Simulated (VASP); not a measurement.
Wanted: the native input for a VASP 6.6.1 run.

| Property | Result |
| --- | --- |
| Task | relaxation of cell and atoms |
| Functional | PBE |
| Potentials or basis | VASP PAW PBE potentials, release 64 (Zr_sv, N) |
| Cutoff | 600 eV |
| k mesh | 12 × 12 × 12 |
| Occupations | gaussian, width 0.1 eV |
| Spin | no spin polarisation |
| Dipole correction | no |
| Further INCAR settings | ALGO = Normal; EDIFF = 1e-06; IBRION = 2; EDIFFG = -0.01; NSW = 100; ISIF = 3 |

The structure of Zr3N lies in POSCAR:

```
Zr3N
1.0
    4.1040084064      0.0000000000      0.0000000000
    0.0000000000      4.1040084064      0.0000000000
    0.0000000000      0.0000000000      4.1040084064
Zr N
3 1
Direct
    0.0000000000      0.5000000000      0.5000000000
    0.5000000000      0.0000000000      0.5000000000
    0.5000000000      0.5000000000      0.0000000000
    0.0000000000      0.0000000000      0.0000000000
```

These files were run (other wordings do the same):

INCAR

```
SYSTEM = Zr3N
  PREC = Accurate
  ENCUT = 600
  EDIFF = 1E-6
  ISMEAR = 0
  SIGMA = 0.1
  LREAL = .False.
  LASPH = .True.
  NELM = 100
  ALGO = Normal
  ISIF = 3
  LWAVE = .False.
  LCHARG = .False.
  GGA = PE
  IBRION = 2
  NSW = 100
  EDIFFG = -0.01
```

KPOINTS

```
Automatic mesh
0
Gamma
  12 12 12
  0 0 0
```

Potentials or basis: VASP PAW PBE potentials, release 64 (Zr_sv, N).

The run is started by

```console
$ cat potpaw_PBE.64/Zr_sv/POTCAR potpaw_PBE.64/N/POTCAR > POTCAR
$ mpirun -np 1 vasp_std > vasp.out
```

Results of the run:

```json
{
  "Relaxed volume": "17.34 Å³/atom",
  "Relaxed cell": "a = 4.109 Å, b = 4.109 Å, c = 4.109 Å, α = 90.00°, β = 90.00°, γ = 90.00°",
  "Space group after relaxing (to 0.1 Å)": "Pm-3m (No. 221)",
  "Energy gained by relaxing": "0.1 meV/atom",
  "Ionic steps": "3",
  "Pressure after relaxing": "0.0 GPa",
  "Band gap on the k mesh": "zero (an odd number of electrons rules out a gap without spin polarisation)"
}
```

Run time: 2.6 min on 1 thread of Intel(R) Xeon(R) 6975P-C (Granite Rapids), on a shared host, peak memory 0.31 GiB.
